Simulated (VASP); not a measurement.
Write the native input for VASP 6.6.1 that does the following.

* Task: single point
* Functional: PBE
* Potentials or basis: VASP PAW PBE potentials, release 64 (Ti_sv, Se, S)
* Cutoff: 500 eV
* k mesh: 3 × 3 × 3
* Occupations: gaussian, width 0.15 eV
* Spin: collinear spin
* Starting moments: [1.0, 1.0, 0.0, 0.0] μB
* Dipole correction: no
* Further INCAR settings: ALGO = Normal; EDIFF = 1e-06; NBANDS = 30

The structure of Ti2SeS lies in POSCAR:

```
Ti2SeS
1.0
    4.5947363298      0.0000000027      0.0000000000
   -2.2973681673      3.9791583839      0.0000000000
    0.0000000000      0.0000000000      5.2364610052
Ti Se S
2 1 1
Direct
    0.3333333333      0.6666666667      0.5000000000
    0.6666666667      0.3333333333      0.5000000000
    0.0000000000      0.0000000000      0.5000000000
    0.0000000000      0.0000000000      0.0000000000
```

The cell was generated, and may not be a known phase.

The input as run:

INCAR

```
SYSTEM = Ti2SeS
PREC = Accurate ; ENCUT = 500
EDIFF = 1E-6 ; ISMEAR = 0
SIGMA = 0.15 ; LREAL = .False.
LASPH = .True. ; NELM = 200
ALGO = Normal ; ISIF = 2
LWAVE = .False. ; LCHARG = .True.
ISPIN = 2 ; MAGMOM = 1 1 0 0
LORBIT = 11 ; LMAXMIX = 4
GGA = PE ; LELF = .True.
LVHAR = .True. ; NBANDS = 30
GGA_COMPAT = .False.
```

KPOINTS

```
regular mesh
0
Gamma
  3 3 3
  0 0 0
```

Potentials or basis: VASP PAW PBE potentials, release 64 (Ti_sv, Se, S).

Command:

```sh
$ cat potpaw_PBE.64/Ti_sv/POTCAR potpaw_PBE.64/Se/POTCAR potpaw_PBE.64/S/POTCAR > POTCAR
$ mpirun -np 1 vasp_std > vasp.out
```

Results of the run:

```
Pressure                                              : 0.0 GPa
Net moment                                            : 2.73 μB per cell
Site moments                                          : Ti +1.07; Se -0.08; S -0.04 μB
Valence electrons inside the program's atomic spheres : Ti 10.31; Se 3.86; S 3.59
```

Caveat: the k points lie up to 0.53 Å⁻¹ apart.

It took 63 s on 1 thread of Intel Xeon 8481C, with other jobs on the host, peak memory 0.26 GiB.
